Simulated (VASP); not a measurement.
# Si2W (v.b) (I4/mmm) in VASP: single point with PBE

Aim: the single point of Si2W (v.b) with PBE.

Program: VASP 6.6.1. These are calculated values, not measurements. Logs are shortened: lines on timing, memory, paths and dates and some standing lists are left out, and cuts for length are marked.

**1. The cell of the first run**

It takes space group I4/mmm (No. 139, tetragonal). The conventional cell has a = 3.229 Å, b = 3.229 Å, c = 7.868 Å, α = 90.00°, β = 90.00°, γ = 90.00°. W (site symmetry 4/mmm) has 10 Si at 2.63 Å and 4 W at 3.23 Å within 3.5 Å. Within 3.4 Å of Si (site symmetry 4mm) lie 9 Si at 2.60 to 3.23 Å and 5 W at 2.63 Å.

**2. Single point, PBE**

The input, INCAR:

```
SYSTEM = Si2W
PREC     = Accurate       ! precision mode
ENCUT    = 500            ! plane-wave cutoff, eV
EDIFF    = 1E-6           ! SCF threshold, eV
ISMEAR   = 0              ! smearing method
SIGMA    = 0.1            ! smearing width, eV
LREAL    = .False.        ! projectors in reciprocal space
LASPH    = .True.         ! aspherical terms in the spheres
NELM     = 120            ! most SCF steps
ALGO     = Normal         ! electronic algorithm
ISIF     = 2              ! what is computed and relaxed
LWAVE    = .False.        ! write WAVECAR
LCHARG   = .False.        ! write CHGCAR
GGA      = PE             ! functional
NBANDS   = 18             ! bands
GGA_COMPAT= .False.
```

The input, KPOINTS:

```
regular mesh
0
Gamma
  18 18 18
  0 0 0
```

The input, POSCAR:

```
Si2W
1.0
   -1.6146705532      1.6146705532      3.9339078331
    1.6146705532     -1.6146705532      3.9339078331
    1.6146705532      1.6146705532     -3.9339078331
W Si
1 2
Direct
    0.0000000000      0.0000000000      0.0000000000
    0.3345607784      0.3345607784      0.0000000000
    0.6654392216      0.6654392216      0.0000000000
```

Potentials or basis: VASP PAW PBE potentials, release 64 (W_sv, Si).

Command:

```bash
> cat potpaw_PBE.64/W_sv/POTCAR potpaw_PBE.64/Si/POTCAR > POTCAR
> mpirun -np 1 vasp_std > vasp.out
```

OUTCAR:

```text
SYSTEM = Si2W
   PREC = Accurate
   ENCUT = 500
   EDIFF = 1E-6
   ISMEAR = 0
   LREAL = .False.
   LASPH = .True.
   NELM = 120
   ISIF = 2
   GGA = PE

 ion  position               nearest neighbor table
   1  0.000  0.000  0.000-   3 2.63   3 2.63   3 2.63   2 2.63   3 2.63   2 2.63   2 2.63   2 2.63
                             2 2.63   3 2.63
   2  0.335  0.335  0.000-   3 2.60   1 2.63   1 2.63   1 2.63   1 2.63   1 2.63   3 2.64   3 2.64
                             3 2.64   3 2.64
   3  0.665  0.665  0.000-   2 2.60   1 2.63   1 2.63   1 2.63   1 2.63   1 2.63   2 2.64   2 2.64
                             2 2.64   2 2.64

  LATTYP: Found a body centered tetragonal cell.
 ALAT       =     3.2293411064
 C/A-ratio  =     2.4363532396

  Lattice vectors:

 A1 = (  -1.6146705532,   1.6146705532,   3.9339078331)
 A2 = (   1.6146705532,  -1.6146705532,   3.9339078331)
 A3 = (   1.6146705532,   1.6146705532,  -3.9339078331)

Analysis of symmetry for initial positions (statically):
=====================================================================
 Subroutine PRICEL returns:
 Original cell was already a primitive cell.

 Routine SETGRP: Setting up the symmetry group for a
 body centered tetragonal supercell.

 Subroutine GETGRP returns: Found 16 space group operations
 (whereof 16 operations were pure point group operations)
 out of a pool of 16 trial point group operations.

The static configuration has the point symmetry D_4h.

Analysis of symmetry for dynamics (positions and initial velocities):
=====================================================================
 Subroutine PRICEL returns:
 Original cell was already a primitive cell.

 Routine SETGRP: Setting up the symmetry group for a
 body centered tetragonal supercell.

 Subroutine GETGRP returns: Found 16 space group operations
 (whereof 16 operations were pure point group operations)
 out of a pool of 16 trial point group operations.

The dynamic configuration has the point symmetry D_4h.

 Subroutine INISYM returns: Found 16 space group operations
 (whereof 16 operations are pure point group operations),
 and found     1 'primitive' translations

----------------------------------------------------------------------------------------

                                     Primitive cell

  volume of cell :      41.0253

  direct lattice vectors                    reciprocal lattice vectors
    -1.614670553  1.614670553  3.933907833     0.000000000  0.309660691  0.127100080
     1.614670553 -1.614670553  3.933907833     0.309660691  0.000000000  0.127100080
     1.614670553  1.614670553 -3.933907833     0.309660691  0.309660691  0.000000000

  length of vectors
     4.548620981  4.548620981  4.548620981     0.334730002  0.334730002  0.437926350

  position of ions in fractional coordinates (direct lattice)
     0.000000000  0.000000000  0.000000000
     0.334560778  0.334560778  0.000000000
     0.665439222  0.665439222  0.000000000

  ion indices of the primitive-cell ions
   primitive index   ion index
                 1           1
                 2           2
                 3           3

----------------------------------------------------------------------------------------

 KPOINTS: regular mesh

Automatic generation of k-mesh.
 Grid dimensions read from file:
 generate k-points for:   18   18   18

 Generating k-lattice:

  Cartesian coordinates                     Fractional coordinates (reciprocal lattice)
     0.000000000  0.017203372  0.007061116     0.055555556 -0.000000000  0.000000000
     0.017203372  0.000000000  0.007061116    -0.000000000  0.055555556  0.000000000
     0.017203372  0.017203372  0.000000000     0.000000000  0.000000000  0.055555556

  Length of vectors
     0.018596111  0.018596111  0.024329242

  Shift w.r.t. Gamma in fractional coordinates (k-lattice)
     0.000000000  0.000000000  0.000000000

 Subroutine IBZKPT returns following result:
 ===========================================

 Found    480 irreducible k-points:

 Following reciprocal coordinates:
            Coordinates               Weight
  0.000000  0.000000  0.000000      1.000000
  0.055556 -0.000000  0.000000      8.000000
  0.111111 -0.000000  0.000000      8.000000
  0.166667  0.000000  0.000000      8.000000
  0.222222 -0.000000  0.000000      8.000000
  0.277778  0.000000  0.000000      8.000000
[... 16 lines left out ...]
 -0.277778  0.055556  0.000000     16.000000
 -0.222222  0.055556  0.000000     16.000000
 [... further k-points ...]
   k-points           NKPTS =    480   k-points in BZ     NKDIM =    480   number of bands    NBANDS=     18
   number of dos      NEDOS =    301   number of ions     NIONS =      3
   total plane-waves  NPLWV =  46656
   dimension x,y,z NGX =    36 NGY =   36 NGZ =   36
   dimension x,y,z NGXF=    72 NGYF=   72 NGZF=   72
   ions per type =               1   2
   NGX,Y,Z   is equivalent  to a cutoff of  13.16, 13.16, 13.16 a.u.
   NGXF,Y,Z  is equivalent  to a cutoff of  26.32, 26.32, 26.32 a.u.
 SYSTEM =  Si2W
   PREC   = accura    normal or accurate (medium, high low for compatibility)
   ISTART =      0    job   : 0-new  1-cont  2-samecut
   ICHARG =      2    charge: 1-file 2-atom 10-const
   ISPIN  =      1    spin polarized calculation?
   LNONCOLLINEAR =      F non collinear calculations
   LSORBIT =      F    spin-orbit coupling
   LASPH  =      T    aspherical Exc in radial PAW
   ENCUT  =  500.0 eV  36.75 Ry    6.06 a.u.   8.29  8.29  8.29*2*pi/ulx,y,z
   NELM   =    120;   NELMIN=  2; NELMDL= -5     # of ELM steps
   EDIFF  = 0.1E-05   stopping-criterion for ELM
   LREAL  =      F    real-space projection
   EDIFFG = 0.1E-04   stopping-criterion for IOM
   NSW    =      0    number of steps for IOM
   IBRION =     -1    ionic relax: 0-MD 1-quasi-New 2-CG
   NFREE  =      0    steps in history (QN), initial steepest desc. (CG)
   ISIF   =      2    stress and relaxation
   ISYM   =      2    0-nonsym 1-usesym 2-fastsym
   POTIM  = 0.5000    time-step for ionic-motion
   TEBEG  =    0.0;   TEEND  =   0.0 temperature during run
   PSTRESS=    0.0 pullay stress
   NELECT =      22.0000    total number of electrons
   NUPDOWN=      -1.0000    fix difference up-down
   EMIN   =  10.00;   EMAX   =-10.00  energy-range for DOS
   EFERMI =   0.00;   METHOD = LEGACY
   ISMEAR =     0;   SIGMA  =   0.10  broadening in eV -4-tet -1-fermi 0-gaus
   EFERMI_NEDOS =   21; number of points for ismear=-14 and -15
   IALGO  =     38    algorithm
   IMIX   =      4    mixing-type and parameters
     AMIX     =   0.40;   BMIX     =  1.00
     AMIX_MAG =   1.60;   BMIX_MAG =  1.00
  volume/ion in A,a.u.               =      13.68        92.28
  Fermi-wavevector in a.u.,A,eV,Ry     =   1.330041  2.513413 24.068832  1.769009
  Thomas-Fermi vector in A             =   2.459158
   LORBIT       =      0    0 simple, 1 ext, 2 COOP (PROOUT), +10 PAW based schemes
   GGA     = PE    functional components
   LHFCALC =     F    Hartree Fock is set to
   AEXX    =    0.0000 exact exchange contribution
   IVDW    =     0    specifies the selected vdW correction
   LEPSILON=     F    determine dielectric tensor
   LRPA    =     F    only Hartree local field effects (RPA)
 non-spin polarized calculation
 Gauss-broadening in eV      SIGMA  =   0.10
  energy-cutoff  :      500.00
  volume of cell :       41.03
 maximum number of plane-waves:      1062
 NGX is ok and might be reduce to    36
   NGX = 17   NGY = 17   NGZ = 17

 number of electron      22.0000000 magnetization

 Free energy of the ion-electron system (eV)
  ---------------------------------------------------
  ext. energy  EPLUGINS =         0.00000000
  ---------------------------------------------------
  free energy    TOTEN  =       -24.81569915 eV

  energy without entropy =      -24.81479229  energy(sigma->0) =      -24.81524572

 E-fermi :  11.7545     XC(G=0): -12.4597

 val. band max:       11.7345815531   @ k =  -0.3889   0.5000   0.3333
 cond. band min:      11.7917687289   @ k =  -0.3889  -0.4444   0.3889
 fundamental gap:      0.0571871757
 Fermi energy:        11.7545473982

 k-point     1 :       0.0000    0.0000    0.0000
  band No.  band energies     occupation
      1     -62.1308      2.00000
      2     -26.3777      2.00000
      3     -26.3641      2.00000
      4     -26.3641      2.00000
      5      -2.2048      2.00000
      6       4.9965      2.00000
[... 10 lines left out ...]
     17      17.3494      0.00000
     18      17.3494      0.00000

 k-point     2 :       0.0556   -0.0000    0.0000
  band No.  band energies     occupation
      1     -62.1306      2.00000
      2     -26.3772      2.00000
      3     -26.3704      2.00000
      4     -26.3636      2.00000
      5      -2.1465      2.00000
      6       4.9996      2.00000
[... 10 lines left out ...]
     17      17.3534      0.00000
     18      17.5760      0.00000

 k-point     3 :       0.1111   -0.0000    0.0000
  band No.  band energies     occupation
      1     -62.1300      2.00000
      2     -26.3884      2.00000
      3     -26.3759      2.00000
      4     -26.3619      2.00000
      5      -1.9730      2.00000
      6       4.9996      2.00000
[... 10 lines left out ...]
     17      17.4085      0.00000
     18      18.1311      0.00000

 k-point     4 :       0.1667    0.0000    0.0000
  band No.  band energies     occupation
      1     -62.1291      2.00000
      2     -26.4159      2.00000
      3     -26.3738      2.00000
      4     -26.3594      2.00000
      5      -1.6879      2.00000
      6       4.9621      2.00000
[... 375 lines left out ...]
      4     -26.3560      2.00000
      5      -0.2746      2.00000
      6       4.1145      2.00000
[... 10 lines left out ...]
     17      18.9616      0.00000
     18      19.8938      0.00000

 k-point    23 :      -0.2778    0.0556    0.0000
  band No.  band energies     occupation
      1     -62.1265      2.00000
      2     -26.4841      2.00000
      3     -26.3673      2.00000
      4     -26.3591      2.00000
      5      -0.8359      2.00000
      6       4.6990      2.00000
[... 10 lines left out ...]
     17      18.6443      0.00000
     18      19.7583      0.00000

 k-point    24 :      -0.2222    0.0556    0.0000
  band No.  band energies     occupation
      1     -62.1277      2.00000
      2     -26.4487      2.00000
      3     -26.3701      2.00000
      4     -26.3624      2.00000
      5      -1.3084      2.00000
      6       5.0901      2.00000
[... 10 lines left out ...]
     17      17.9548      0.00000
     18      19.8843      0.00000

 [... further k-points ...]
[... 5 lines left out ...]
  --------------------------------------------------------------------------------------
  -------------------------------------------------------------------------------------
  Total        0.0078195      0.0078195     -0.0143379      0.0000000     -0.0000000      0.0000000
  in kB        0.3053789      0.3053789     -0.5599415      0.0000000     -0.0000000      0.0000000
  external PRESSURE =       0.0169388 kB  Pullay stress =       0.0000000 kB

 VOLUME and BASIS-vectors are now :
 -----------------------------------------------------------------------------
  energy-cutoff  :      500.00
  volume of cell :       41.03
      direct lattice vectors                 reciprocal lattice vectors
    -1.614670553  1.614670553  3.933907833     0.000000000  0.309660691  0.127100080
     1.614670553 -1.614670553  3.933907833     0.309660691  0.000000000  0.127100080
     1.614670553  1.614670553 -3.933907833     0.309660691  0.309660691  0.000000000

 POSITION                                       TOTAL-FORCE (eV/Angst)
 -----------------------------------------------------------------------------------
      0.00000      0.00000      0.00000         0.000000      0.000000      0.000000
      0.00000      0.00000      2.63226         0.000000      0.000000     -0.001073
      0.00000      0.00000      5.23555        -0.000000     -0.000000      0.001073
 -----------------------------------------------------------------------------------
    total drift:                                0.000000      0.000000     -0.000000

  FREE ENERGIE OF THE ION-ELECTRON SYSTEM (eV)
  ---------------------------------------------------
  free  energy   TOTEN  =       -24.8156991533 eV

  energy  without entropy=      -24.8147922928  energy(sigma->0) =      -24.81524572
```

It took 5.2 min on 1 thread of Intel Xeon Platinum 8488C (Sapphire Rapids), shared host; peak memory 0.45 GiB.

Results:

- Free energy: -24.8157 eV
- Pressure: 0.0 GPa
- Band gap on the k mesh: zero (band 11 reaches 12.49 eV, above the bottom of band 12 at 11.24 eV)

Caveat: spin-orbit coupling is left out, which moves the levels of the heavy elements.
